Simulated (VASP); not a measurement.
# CrFe3 (Pm-3m) in VASP: single point with r2SCAN

Aim: the single point of CrFe3 with r2SCAN.

Program: VASP 6.6.1. These are calculated values, not measurements. Logs are shortened: lines on timing, memory, paths and dates and some standing lists are left out, and cuts for length are marked.

## Step 1: The cell of the first run

Symmetry: Pm-3m, No. 221, cubic system. Conventional cell: a = 3.602 Å, b = 3.602 Å, c = 3.602 Å, α = 90.00°, β = 90.00°, γ = 90.00°. Cr (site symmetry m-3m) has 12 Fe at 2.55 Å within 3.4 Å. Fe (site symmetry 4/mmm) has 4 Cr at 2.55 Å and 8 Fe at 2.55 Å within 3.4 Å.

## Step 2: Single point, r2SCAN

Contents of POSCAR:

```
CrFe3
1.0
    3.6023171400      0.0000000000      0.0000000000
    0.0000000000      3.6023171400      0.0000000000
    0.0000000000      0.0000000000      3.6023171400
Cr Fe
1 3
Direct
    0.0000000000      0.0000000000      0.0000000000
    0.0000000000      0.5000000000      0.5000000000
    0.5000000000      0.0000000000      0.5000000000
    0.5000000000      0.5000000000      0.0000000000
```

Contents of INCAR.step1:

```
PREC = Accurate
ENCUT = 660
ISMEAR = 1
SIGMA = 0.1006
LREAL = False
LASPH = True
NELM = 120
NBANDS = 26
GGA = PE
ALGO = Normal
EDIFF = 1E-5
LWAVE = True
LCHARG = False
GGA_COMPAT = False
```

Contents of INCAR.step2:

```
PREC = Accurate
ENCUT = 660
EDIFF = 1E-6
ISMEAR = 1
SIGMA = 0.1006
LREAL = False
LASPH = True
NELM = 120
ALGO = Normal
ISIF = 2
LWAVE = False
LCHARG = False
METAGGA = R2SCAN
LMIXTAU = True
NBANDS = 26
ISTART = 1
GGA_COMPAT = False
```

Contents of KPOINTS:

```
Automatic mesh
0
Gamma
  9 9 9
```

Potentials or basis: VASP PAW PBE potentials, release 64 (Cr_pv, Fe).

The run is started by

```console
$ cat potpaw_PBE.64/Cr_pv/POTCAR potpaw_PBE.64/Fe/POTCAR > POTCAR
$ cp INCAR.step1 INCAR
$ mpirun -np 1 vasp_std > vasp.out
$ cp INCAR.step2 INCAR
$ mpirun -np 1 vasp_std > vasp.out
```

OUTCAR:

```text
PREC = Accurate
   ENCUT = 660
   EDIFF = 1E-6
   ISMEAR = 1
   LREAL = False
   LASPH = True
   NELM = 120
   ISIF = 2
   METAGGA = R2SCAN
   ISTART = 1

 ion  position               nearest neighbor table
   1  0.000  0.000  0.000-   2 2.55   3 2.55   4 2.55   2 2.55   3 2.55   2 2.55   4 2.55   2 2.55
                             3 2.55   4 2.55   3 2.55   4 2.55
   2  0.000  0.500  0.500-   1 2.55   3 2.55   4 2.55   1 2.55   4 2.55   1 2.55   3 2.55   1 2.55
                             3 2.55   4 2.55   4 2.55   3 2.55
   3  0.500  0.000  0.500-   1 2.55   2 2.55   4 2.55   1 2.55   4 2.55   2 2.55   4 2.55   4 2.55
                             1 2.55   2 2.55   1 2.55   2 2.55
   4  0.500  0.500  0.000-   1 2.55   2 2.55   3 2.55   2 2.55   3 2.55   1 2.55   3 2.55   3 2.55
                             1 2.55   2 2.55   2 2.55   1 2.55

  LATTYP: Found a simple cubic cell.
 ALAT       =     3.6023171400

  Lattice vectors:

 A1 = (   3.6023171400,   0.0000000000,   0.0000000000)
 A2 = (   0.0000000000,   3.6023171400,   0.0000000000)
 A3 = (   0.0000000000,   0.0000000000,   3.6023171400)

Analysis of symmetry for initial positions (statically):
=====================================================================
 Subroutine PRICEL returns:
 Original cell was already a primitive cell.

 Routine SETGRP: Setting up the symmetry group for a
 simple cubic supercell.

 Subroutine GETGRP returns: Found 48 space group operations
 (whereof 48 operations were pure point group operations)
 out of a pool of 48 trial point group operations.

The static configuration has the point symmetry O_h .

Analysis of symmetry for dynamics (positions and initial velocities):
=====================================================================
 Subroutine PRICEL returns:
 Original cell was already a primitive cell.

 Routine SETGRP: Setting up the symmetry group for a
 simple cubic supercell.

 Subroutine GETGRP returns: Found 48 space group operations
 (whereof 48 operations were pure point group operations)
 out of a pool of 48 trial point group operations.

The dynamic configuration has the point symmetry O_h .

 Subroutine INISYM returns: Found 48 space group operations
 (whereof 48 operations are pure point group operations),
 and found     1 'primitive' translations

----------------------------------------------------------------------------------------

                                     Primitive cell

  volume of cell :      46.7461

  direct lattice vectors                    reciprocal lattice vectors
     3.602317140  0.000000000  0.000000000     0.277599101  0.000000000  0.000000000
     0.000000000  3.602317140  0.000000000     0.000000000  0.277599101  0.000000000
     0.000000000  0.000000000  3.602317140     0.000000000  0.000000000  0.277599101

  length of vectors
     3.602317140  3.602317140  3.602317140     0.277599101  0.277599101  0.277599101

  position of ions in fractional coordinates (direct lattice)
     0.000000000  0.000000000  0.000000000
     0.000000000  0.500000000  0.500000000
     0.500000000  0.000000000  0.500000000
     0.500000000  0.500000000  0.000000000

  ion indices of the primitive-cell ions
   primitive index   ion index
                 1           1
                 2           2
                 3           3
                 4           4

----------------------------------------------------------------------------------------

 KPOINTS: Automatic mesh

Automatic generation of k-mesh.
 Grid dimensions read from file:
 generate k-points for:    9    9    9

 Generating k-lattice:

  Cartesian coordinates                     Fractional coordinates (reciprocal lattice)
     0.030844345  0.000000000  0.000000000     0.111111111  0.000000000  0.000000000
     0.000000000  0.030844345  0.000000000     0.000000000  0.111111111  0.000000000
     0.000000000  0.000000000  0.030844345     0.000000000  0.000000000  0.111111111

  Length of vectors
     0.030844345  0.030844345  0.030844345

  Shift w.r.t. Gamma in fractional coordinates (k-lattice)
     0.000000000  0.000000000  0.000000000

 Subroutine IBZKPT returns following result:
 ===========================================

 Found     35 irreducible k-points:

 Following reciprocal coordinates:
            Coordinates               Weight
  0.000000  0.000000  0.000000      1.000000
  0.111111  0.000000  0.000000      6.000000
  0.222222  0.000000  0.000000      6.000000
  0.333333  0.000000  0.000000      6.000000
  0.444444  0.000000  0.000000      6.000000
  0.111111  0.111111  0.000000     12.000000
[... 16 lines left out ...]
  0.333333  0.333333  0.111111     24.000000
  0.444444  0.333333  0.111111     48.000000
 [... further k-points ...]
   k-points           NKPTS =     35   k-points in BZ     NKDIM =     35   number of bands    NBANDS=     26
   number of dos      NEDOS =    301   number of ions     NIONS =      4
   total plane-waves  NPLWV =  27000
   dimension x,y,z NGX =    30 NGY =   30 NGZ =   30
   dimension x,y,z NGXF=    60 NGYF=   60 NGZF=   60
   ions per type =               1   3
   NGX,Y,Z   is equivalent  to a cutoff of  13.84, 13.84, 13.84 a.u.
   NGXF,Y,Z  is equivalent  to a cutoff of  27.69, 27.69, 27.69 a.u.
 SYSTEM =  unknown system
   PREC   = accura    normal or accurate (medium, high low for compatibility)
   ISTART =      1    job   : 0-new  1-cont  2-samecut
   ICHARG =      0    charge: 1-file 2-atom 10-const
   ISPIN  =      1    spin polarized calculation?
   LNONCOLLINEAR =      F non collinear calculations
   LSORBIT =      F    spin-orbit coupling
   LASPH  =      T    aspherical Exc in radial PAW
   ENCUT  =  660.0 eV  48.51 Ry    6.96 a.u.   7.55  7.55  7.55*2*pi/ulx,y,z
   NELM   =    120;   NELMIN=  2; NELMDL=  0     # of ELM steps
   EDIFF  = 0.1E-05   stopping-criterion for ELM
   LREAL  =      F    real-space projection
   EDIFFG = 0.1E-04   stopping-criterion for IOM
   NSW    =      0    number of steps for IOM
   IBRION =     -1    ionic relax: 0-MD 1-quasi-New 2-CG
   NFREE  =      0    steps in history (QN), initial steepest desc. (CG)
   ISIF   =      2    stress and relaxation
   ISYM   =      2    0-nonsym 1-usesym 2-fastsym
   POTIM  = 0.5000    time-step for ionic-motion
   TEBEG  =    0.0;   TEEND  =   0.0 temperature during run
   PSTRESS=    0.0 pullay stress
   NELECT =      36.0000    total number of electrons
   NUPDOWN=      -1.0000    fix difference up-down
   EMIN   =  10.00;   EMAX   =-10.00  energy-range for DOS
   EFERMI =   0.00;   METHOD = LEGACY
   ISMEAR =     1;   SIGMA  =   0.10  broadening in eV -4-tet -1-fermi 0-gaus
   EFERMI_NEDOS =   21; number of points for ismear=-14 and -15
   IALGO  =     38    algorithm
   IMIX   =      4    mixing-type and parameters
     AMIX     =   0.40;   BMIX     =  1.00
     AMIX_MAG =   1.60;   BMIX_MAG =  1.00
  volume/ion in A,a.u.               =      11.69        78.86
  Fermi-wavevector in a.u.,A,eV,Ry     =   1.500584  2.835693 30.636961  2.251753
  Thomas-Fermi vector in A             =   2.612066
   LORBIT       =      0    0 simple, 1 ext, 2 COOP (PROOUT), +10 PAW based schemes
   METAGGA = R2SCAN    functional components
   LHFCALC =     F    Hartree Fock is set to
   AEXX    =    0.0000 exact exchange contribution
   IVDW    =     0    specifies the selected vdW correction
   LEPSILON=     F    determine dielectric tensor
   LRPA    =     F    only Hartree local field effects (RPA)
 non-spin polarized calculation
 Methfessel and Paxton  Order N= 1 SIGMA  =   0.10
  energy-cutoff  :      660.00
  volume of cell :       46.75
 maximum number of plane-waves:      1819
 NGX is ok and might be reduce to    30

 number of electron      35.9999964 magnetization

 Free energy of the ion-electron system (eV)
  ---------------------------------------------------
  ext. energy  EPLUGINS =         0.00000000
  ---------------------------------------------------
  free energy    TOTEN  =       -55.13104837 eV

  energy without entropy =      -55.13148666  energy(sigma->0) =      -55.13119447

 E-fermi :   6.5516     XC(G=0): -14.3424

 val. band max:        6.5494082947   @ k =   0.4444   0.2222   0.1111
 cond. band min:       6.5566508837   @ k =   0.3333   0.2222   0.1111
 fundamental gap:      0.0072425890
 Fermi energy:         6.5516282003

 k-point     1 :       0.0000    0.0000    0.0000
  band No.  band energies     occupation
      1     -38.3157      2.00000
      2     -38.3157      2.00000
      3     -38.3157      2.00000
      4      -1.8969      2.00000
      5       2.2008      2.00000
      6       2.2008      2.00000
[... 18 lines left out ...]
     25       9.7079      0.00000
     26       9.7079      0.00000

 k-point     2 :       0.1111    0.0000    0.0000
  band No.  band energies     occupation
      1     -38.3176      2.00000
      2     -38.3158      2.00000
      3     -38.3158      2.00000
      4      -1.7291      2.00000
      5       2.2475      2.00000
      6       2.3044      2.00000
[... 18 lines left out ...]
     25       9.0381      0.00000
     26       9.3566      0.00000

 k-point     3 :       0.2222    0.0000    0.0000
  band No.  band energies     occupation
      1     -38.3223      2.00000
      2     -38.3162      2.00000
      3     -38.3162      2.00000
      4      -1.2374      2.00000
      5       2.2861      2.00000
      6       2.5910      2.00000
[... 572 lines left out ...]
 k-point    23 :       0.3333    0.3333    0.1111
  band No.  band energies     occupation
      1     -38.3268      2.00000
      2     -38.3252      2.00000
      3     -38.3184      2.00000
      4       0.8873      2.00000
      5       2.9798      2.00000
      6       3.0313      2.00000
[... 18 lines left out ...]
     25       9.2605      0.00000
     26       9.3938      0.00000

 k-point    24 :       0.4444    0.3333    0.1111
  band No.  band energies     occupation
      1     -38.3288      2.00000
      2     -38.3256      2.00000
      3     -38.3186      2.00000
      4       1.6672      2.00000
      5       2.4495      2.00000
      6       3.3439      2.00000
[... 18 lines left out ...]
     25       8.6216      0.00000
     26       9.3144      0.00000

 [... further k-points ...]

------------------------ aborting loop because EDIFF is reached ----------------------------------------

  FORCE on cell =-STRESS in cart. coord.  units (eV):
  Direction    XX          YY          ZZ          XY          YZ          ZX
  --------------------------------------------------------------------------------------
  -------------------------------------------------------------------------------------
  Total       -8.6747079     -8.6747079     -8.6747079      0.0000000     -0.0000000      0.0000000
  in kB     -297.3169100   -297.3169100   -297.3169100      0.0000000     -0.0000000      0.0000000
  external PRESSURE =    -297.3169100 kB  Pullay stress =       0.0000000 kB

 VOLUME and BASIS-vectors are now :
 -----------------------------------------------------------------------------
  energy-cutoff  :      660.00
  volume of cell :       46.75
      direct lattice vectors                 reciprocal lattice vectors
     3.602317140  0.000000000  0.000000000     0.277599101  0.000000000  0.000000000
     0.000000000  3.602317140  0.000000000     0.000000000  0.277599101  0.000000000
     0.000000000  0.000000000  3.602317140     0.000000000  0.000000000  0.277599101

 POSITION                                       TOTAL-FORCE (eV/Angst)
 -----------------------------------------------------------------------------------
      0.00000      0.00000      0.00000         0.000000      0.000000      0.000000
      0.00000      1.80116      1.80116         0.000000      0.000000      0.000000
      1.80116      0.00000      1.80116         0.000000      0.000000      0.000000
      1.80116      1.80116      0.00000         0.000000      0.000000      0.000000
 -----------------------------------------------------------------------------------
    total drift:                                0.000000      0.000000     -0.000000

  FREE ENERGIE OF THE ION-ELECTRON SYSTEM (eV)
  ---------------------------------------------------
  free  energy   TOTEN  =       -55.1310483717 eV

  energy  without entropy=      -55.1314866594  energy(sigma->0) =      -55.13119447
```

It took 4.5 min on 1 thread of Intel Xeon 8481C, shared host; peak memory 0.2 GiB.

What came out:

```yaml
Free_energy: -55.1310 eV
Pressure: -29.7 GPa
Band_gap_on_the_k_mesh: zero (bands 18 and 19 overlap by 1.95 eV)
```

Caveat: the cell stands under tension; the PAW data sets were made with another functional, which shifts forces and pressure a little; the run has no spin polarisation. Spin polarisation is off, so any magnetic state and its effect on volume and gap are missing.
